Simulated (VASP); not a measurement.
# Dy (Im-3m) in VASP: a series of runs

Runs on Dy. Level: LDA. Tasks: single point.

Program: VASP 6.6.1. These are calculated values, not measurements. Logs are shortened: lines on timing, memory, paths and dates and some standing lists are left out, and cuts for length are marked.

## Step 1: The cell of the first run

Symmetry: Im-3m, No. 229, cubic system. The conventional cell has a = 4.001 Å, b = 4.001 Å, c = 4.001 Å, α = 90.00°, β = 90.00°, γ = 90.00°. Dy (site symmetry m-3m) has 14 Dy at 3.46 to 4.00 Å within 4.6 Å.

This isn't the form of Dy at room conditions, which is hcp.

## Step 2: Single point, LDA, collinear spin, ferromagnetic start

INCAR reads:

```
SYSTEM = Dy
PREC = Accurate ; ENCUT = 600
EDIFF = 1E-6 ; ISMEAR = 1
SIGMA = 0.15 ; LREAL = .False.
LASPH = .True. ; NELM = 200
ALGO = Normal ; ISIF = 2
LWAVE = .False. ; LCHARG = .False.
ISPIN = 2 ; MAGMOM = 3.5
LORBIT = 11 ; LMAXMIX = 6
GGA = CA ; NBANDS = 20
GGA_COMPAT = .False.
```

KPOINTS reads:

```
regular mesh
0
Gamma
  7 7 7
  0 0 0
```

POSCAR reads:

```
Dy
1.0
   -2.0003820000      2.0003820000      2.0003820000
    2.0003820000     -2.0003820000      2.0003820000
    2.0003820000      2.0003820000     -2.0003820000
Dy
1
Direct
    0.0000000000      0.0000000000      0.0000000000
```

Potentials or basis: VASP PAW PBE potentials, release 64 (Dy).

Command:

```console
$ cat potpaw_PBE.64/Dy/POTCAR > POTCAR
$ mpirun -np 1 vasp_std > vasp.out
```

OUTCAR:

```text
SYSTEM = Dy
   PREC = Accurate
   ENCUT = 600
   EDIFF = 1E-6
   ISMEAR = 1
   LREAL = .False.
   LASPH = .True.
   NELM = 200
   ISIF = 2
   ISPIN = 2
   LORBIT = 11
   GGA = CA

 ion  position               nearest neighbor table
   1  0.000  0.000  0.000-

  LATTYP: Found a body centered cubic cell.
 ALAT       =     4.0007640000

  Lattice vectors:

 A1 = (  -2.0003820000,   2.0003820000,   2.0003820000)
 A2 = (   2.0003820000,  -2.0003820000,   2.0003820000)
 A3 = (   2.0003820000,   2.0003820000,  -2.0003820000)

Analysis of symmetry for initial positions (statically):
=====================================================================
 Subroutine PRICEL returns:
 Original cell was already a primitive cell.

 Routine SETGRP: Setting up the symmetry group for a
 body centered cubic supercell.

 Subroutine GETGRP returns: Found 48 space group operations
 (whereof 48 operations were pure point group operations)
 out of a pool of 48 trial point group operations.

The static configuration has the point symmetry O_h .

Analysis of symmetry for dynamics (positions and initial velocities):
=====================================================================
 Subroutine PRICEL returns:
 Original cell was already a primitive cell.

 Routine SETGRP: Setting up the symmetry group for a
 body centered cubic supercell.

 Subroutine GETGRP returns: Found 48 space group operations
 (whereof 48 operations were pure point group operations)
 out of a pool of 48 trial point group operations.

The dynamic configuration has the point symmetry O_h .

Analysis of structural, dynamic, and magnetic symmetry:
=====================================================================
 Subroutine PRICEL returns:
 Original cell was already a primitive cell.

 Routine SETGRP: Setting up the symmetry group for a
 body centered cubic supercell.

 Subroutine GETGRP returns: Found 48 space group operations
 (whereof 48 operations were pure point group operations)
 out of a pool of 48 trial point group operations.

The overall configuration has the point symmetry O_h .

 Subroutine INISYM returns: Found 48 space group operations
 (whereof 48 operations are pure point group operations),
 and found     1 'primitive' translations

----------------------------------------------------------------------------------------

                                     Primitive cell
[... 96 lines left out ...]
   NUPDOWN=      -1.0000    fix difference up-down
   EMIN   =  10.00;   EMAX   =-10.00  energy-range for DOS
   EFERMI =   0.00;   METHOD = LEGACY
   ISMEAR =     1;   SIGMA  =   0.15  broadening in eV -4-tet -1-fermi 0-gaus
   EFERMI_NEDOS =   21; number of points for ismear=-14 and -15
   IALGO  =     38    algorithm
   IMIX   =      4    mixing-type and parameters
     AMIX     =   0.40;   BMIX     =  1.00
     AMIX_MAG =   1.60;   BMIX_MAG =  1.00
  volume/ion in A,a.u.               =      32.02       216.07
  Fermi-wavevector in a.u.,A,eV,Ry     =   1.399432  2.644544 26.645796  1.958411
  Thomas-Fermi vector in A             =   2.522492
   LORBIT       =     11    0 simple, 1 ext, 2 COOP (PROOUT), +10 PAW based schemes
   GGA     = CA    functional components
   LHFCALC =     F    Hartree Fock is set to
   AEXX    =    0.0000 exact exchange contribution
   IVDW    =     0    specifies the selected vdW correction
   LEPSILON=     F    determine dielectric tensor
   LRPA    =     F    only Hartree local field effects (RPA)
 spin polarized calculation
 Methfessel and Paxton  Order N= 1 SIGMA  =   0.15
  energy-cutoff  :      600.00
  volume of cell :       32.02
 maximum number of plane-waves:      1085
   NGX = 13   NGY = 13   NGZ = 13

 number of electron      20.0000005 magnetization       4.5213591

 Free energy of the ion-electron system (eV)
  ---------------------------------------------------
  ext. energy  EPLUGINS =         0.00000000
  ---------------------------------------------------
  free energy    TOTEN  =        -7.83186356 eV

  energy without entropy =       -7.85272674  energy(sigma->0) =       -7.83881796

 E-fermi :   2.5224     XC(G=0): -10.3812

 val. band max:        2.5189825172   @ k =   0.2857   0.2857   0.0000
 cond. band min:       2.5384996835   @ k =  -0.4286   0.4286   0.4286
 fundamental gap:      0.0195171663
 Fermi energy:         2.5223704632

 spin component 1

 k-point     1 :       0.0000    0.0000    0.0000
  band No.  band energies     occupation
      1     -44.2647      1.00000
      2     -19.9452      1.00000
      3     -19.9452      1.00000
      4     -19.9452      1.00000
      5      -2.5408      1.00000
      6      -0.8233      1.00000
[... 436 lines left out ...]
      6      -0.9026      1.00000
[... 12 lines left out ...]
     19      10.7906      0.00000
     20      13.9682      0.00000
 Fermi energy:         2.5223704632

 spin component 2

 k-point     1 :       0.0000    0.0000    0.0000
  band No.  band energies     occupation
      1     -42.4359      1.00000
      2     -18.5880      1.00000
      3     -18.5880      1.00000
      4     -18.5880      1.00000
      5      -2.3852      1.00000
      6       2.2753      1.02089
[... 449 lines left out ...]
     19      11.3107      0.00000
     20      14.4852      0.00000

------------------------ aborting loop because EDIFF is reached ----------------------------------------

  FORCE on cell =-STRESS in cart. coord.  units (eV):
  Direction    XX          YY          ZZ          XY          YZ          ZX
  --------------------------------------------------------------------------------------
  -------------------------------------------------------------------------------------
  Total       -0.7200803     -0.7200803     -0.7200803      0.0000000     -0.0000000      0.0000000
  in kB      -36.0323608    -36.0323608    -36.0323608      0.0000000     -0.0000000      0.0000000
  external PRESSURE =     -36.0323608 kB  Pullay stress =       0.0000000 kB

 VOLUME and BASIS-vectors are now :
 -----------------------------------------------------------------------------
  energy-cutoff  :      600.00
  volume of cell :       32.02
      direct lattice vectors                 reciprocal lattice vectors
    -2.000382000  2.000382000  2.000382000     0.000000000  0.249952259  0.249952259
     2.000382000 -2.000382000  2.000382000     0.249952259  0.000000000  0.249952259
     2.000382000  2.000382000 -2.000382000     0.249952259  0.249952259  0.000000000

 POSITION                                       TOTAL-FORCE (eV/Angst)
 -----------------------------------------------------------------------------------
      0.00000      0.00000      0.00000         0.000000     -0.000000      0.000000
 -----------------------------------------------------------------------------------
    total drift:                               -0.000000     -0.000000     -0.000000

  FREE ENERGIE OF THE ION-ELECTRON SYSTEM (eV)
  ---------------------------------------------------
  free  energy   TOTEN  =        -7.8318635613 eV

  energy  without entropy=       -7.8527267426  energy(sigma->0) =       -7.83881796

 total charge

# of ion       s       p       d       f       tot
--------------------------------------------------
    1        2.166   5.768   0.493   9.322  17.749

 magnetization (x)

# of ion       s       p       d       f       tot
--------------------------------------------------
    1        0.007  -0.054   0.015   4.514   4.482
```

stdout:

```text
POSCAR found type information on POSCAR Dy
 POSCAR found :  1 types and       1 ions
 scaLAPACK will be used
 -----------------------------------------------------------------------------
|                                                                             |
|                                                                             |
|     You enforced a specific xc type in the INCAR file but a different       |
|     I HOPE YOU KNOW WHAT YOU ARE DOING!                                     |
|                                                                             |
 -----------------------------------------------------------------------------

 LDA part: xc-table for (Slater(with rela. corr.)+CA(PZ))
 , standard interpolation
 POSCAR, INCAR and KPOINTS ok, starting setup
 FFT: planning ... GRIDC
 FFT: planning ... GRID_SOFT
 FFT: planning ... GRID
 WAVECAR not read
 entering main loop
```

Wall time 2 min (1 thread of Intel Xeon 8481C, shared host); peak memory 0.17 GiB.

What came out:

```yaml
Free_energy: -7.8319 eV
Pressure: -3.6 GPa
Net_moment: 4.52 μB per cell
Site_moments: Dy +4.48 μB
Valence_electrons_inside_the_program's_atomic_spheres: Dy 17.75
```

Caveat: the magnetic or orbital state may not be the lowest; the cell stands under tension; the PAW data sets were made with another functional, which shifts forces and pressure a little; spin-orbit coupling is left out, which moves the levels of the heavy elements; semilocal functionals describe open f shells poorly, which spoils levels, moments and volumes. The state reached can hang on the start; a lower one may exist.

## Step 3: Single point, LDA, collinear spin, ferromagnetic start

INCAR reads:

```
PREC = Accurate
ENCUT = 600
EDIFF = 1E-6
ISMEAR = 1
SIGMA = 0.15
LREAL = False
LASPH = True
NELM = 200
ALGO = Normal
ISIF = 2
LWAVE = False
LCHARG = False
ISPIN = 2
MAGMOM = 3.5
LORBIT = 11
LMAXMIX = 6
GGA = CA
NBANDS = 20
GGA_COMPAT = False
```

KPOINTS reads:

```
regular mesh
0
Gamma
  6 6 6
```

POSCAR is that of step 2.

Potentials or basis: VASP PAW PBE potentials, release 64 (Dy).

Command:

```console
$ cat potpaw_PBE.64/Dy/POTCAR > POTCAR
$ mpirun -np 1 vasp_std > vasp.out
```

It took 46 s on 1 thread of Intel Xeon 8481C, shared host; peak memory 0.17 GiB.

The run converged. Its results:

| Item | Value |
| --- | --- |
| Free energy | -7.8445 eV |
| Pressure | -3.8 GPa |
| Net moment | 4.46 μB per cell |
| Site moments | Dy +4.45 μB |
| Valence electrons inside the program's atomic spheres | Dy 17.75 |

Levels at points of the mesh, in eV from the Fermi level:
Spin up:
| k point | band 10 | band 11 | band 12 | band 13 | band 14 | band 15 |
| --- | --- | --- | --- | --- | --- | --- |
| (0.00, 0.00, 0.00) | -2.90 | -2.90 | -2.90 | 1.93 | 1.93 | 1.93 |
| (0.50, 0.00, 0.00) | -2.78 | -2.77 | -2.15 | 0.25 | 1.31 | 3.99 |
| (0.50, 0.50, 0.50) | -2.73 | -2.73 | -1.53 | -1.53 | 6.22 | 6.22 |
Spin down:
| k point | band 4 | band 5 | band 6 | band 7 | band 8 | band 9 | band 10 | band 11 | band 12 | band 13 |
| --- | --- | --- | --- | --- | --- | --- | --- | --- | --- | --- |
| (0.00, 0.00, 0.00) | -21.13 | -4.96 | -0.25 | -0.25 | -0.25 | 0.29 | 0.29 | 0.29 | 0.57 | 2.31 |
| (0.50, 0.00, 0.00) | -21.14 | -1.98 | -0.20 | -0.13 | -0.05 | 0.16 | 0.22 | 0.22 | 0.43 | 0.53 |
| (0.50, 0.50, 0.50) | -21.68 | -1.36 | -1.36 | 0.02 | 0.02 | 0.02 | 0.12 | 0.12 | 0.12 | 0.25 |

Caveat: the k points lie up to 0.37 Å⁻¹ apart; the magnetic or orbital state may not be the lowest; the PAW data sets were made with another functional, which shifts forces and pressure a little; spin-orbit coupling is left out, which moves the levels of the heavy elements; semilocal functionals describe open f shells poorly, which spoils levels, moments and volumes. The state reached can hang on the start; a lower one may exist.
